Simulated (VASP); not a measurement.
Wanted: the native input for a VASP 6.6.1 run.

| Property | Result |
| --- | --- |
| Task | single point |
| Functional | PBE |
| Potentials or basis | VASP PAW PBE potentials, release 64 (Si, O, Hf_pv) |
| Cutoff | 520 eV |
| k mesh | 8 × 4 × 4 |
| Occupations | fermi-dirac, width 0.02 eV |
| Spin | no spin polarisation |
| Dipole correction | no |
| Further INCAR settings | ALGO = Normal; EDIFF = 1e-06; NBANDS = 47 |

The structure of HfSi3O8 lies in POSCAR:

```
HfSi3O8
1.0
    3.4443547281      0.0000000000      0.0000000000
    0.0000000000      5.8149939820      0.0000000000
    0.0000000000      0.0000000000      5.8223231925
Si O Hf
3 8 1
Direct
    0.5000000000      0.0000000000      0.5726417265
    0.0000000000      0.7522049473     -0.0568846915
    0.0000000000      0.2477950527     -0.0568846915
    0.5000000000      0.7909183911      0.3861442451
    0.0000000000      0.0000000000      0.0833717753
    0.0000000000      0.0000000000      0.6618062596
    0.5000000000      0.7626621065      0.8441348258
    0.5000000000      0.2090816089      0.3861442451
    0.0000000000      0.5000000000      0.1040660737
    0.0000000000      0.5000000000      0.7008965991
    0.5000000000      0.2373378935      0.8441348258
    0.5000000000      0.5000000000      0.5304288070
```

The input as run:

INCAR

```
ALGO = Normal
EDIFF = 1E-6
ENCUT = 520
GGA = PE
ISIF = 2
ISMEAR = -1
LASPH = True
LCHARG = True
LELF = True
LREAL = False
LVHAR = True
LWAVE = False
NBANDS = 47
NELM = 60
PREC = Accurate
SIGMA = 0.02
```

KPOINTS

```
k-points
0
Gamma
  8 4 4
```

Potentials or basis: VASP PAW PBE potentials, release 64 (Si, O, Hf_pv).

The run is started by

```console
$ cat potpaw_PBE.64/Si/POTCAR potpaw_PBE.64/O/POTCAR potpaw_PBE.64/Hf_pv/POTCAR > POTCAR
$ mpirun -np 1 vasp_std > vasp.out
```

Results of the run:

```json
{
 "Pressure": "7.0 GPa",
 "Largest force": "0.468 eV/Å",
 "Band gap on the k mesh": "3.90 eV (least direct gap 4.14 eV)"
}
```

Caveat: the cell stands under pressure; spin-orbit coupling is left out, which moves the levels of the heavy elements.

Wall time 5.1 min on 1 thread of Intel(R) Xeon(R) Platinum 8259CL CPU @ 2.50GHz (Skylake/Cascade Lake) (shared host), peak memory 0.36 GiB.
